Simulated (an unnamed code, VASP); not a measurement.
One calculation of ZrRh3, two programs

```
Zr Rh
1.0
     3.87871    0.00000    0.00000
     0.00000    3.87871    0.00000
     0.00000    0.00000    3.87871
Zr Rh
1 3
Direct
  0.00000 0.00000 0.00000
  0.00000 0.50000 0.50000
  0.50000 0.00000 0.50000
  0.50000 0.50000 0.00000
```

Alike in both runs: functional LDA; k mesh 12 × 12 × 12; occupations fermi-dirac, width 0.15 eV; no spin polarisation.

The unnamed code relaxed the structure, and its values are those at the end. VASP's run is a single point on that final structure, the one shown.

```csv
,VASP,unnamed code
version,VASP 6.6.1,unnamed code
potentials or method,"VASP PAW LDA potentials, release 64 (Zr_sv, Rh_pv)","scalar-relativistic, plane waves, PAW"
plane-wave cutoff (eV),520,420
valence electrons in the cell,57,63
```

The unnamed code gave:

| Property | Result |
| --- | --- |
| gap on the k mesh at the Fermi level (eV) | none |
| pressure (GPa) | 0.0 |

**Question.** What did VASP give for the same quantities?

**Answer.** gap on the k mesh at the Fermi level (eV): none; pressure (GPa): 0.7.

LDA's correlation is that of Perdew and Zunger in VASP and of Perdew and Wang (1992) in the unnamed code. A gap of «none» marks a metal or a gap that the smearing closes. VASP's potentials hold 57 valence electrons a cell and the unnamed code's 63, so a difference there can come from the potentials and not from the codes.

Run times:

|  | unnamed code | VASP |
| --- | --- | --- |
| wall time | 32 s | not given |
| run on | 1 thread | 1 core |
| processor | Arm Neoverse V2 | Intel Xeon 6975P-C (Granite Rapids) |
| launch command | `dft run input.yaml --threads 1 --pin off --max-ram 3072MiB --backend cpu --events-out ev --progress --plain --runs-dir out` | `mpirun -np 1 vasp_std > vasp.out` |

Each run was timed once on a host shared with other jobs, which can slow it. The unnamed code's time covers its whole relaxation, of 4 steps. The unnamed code was a development build.
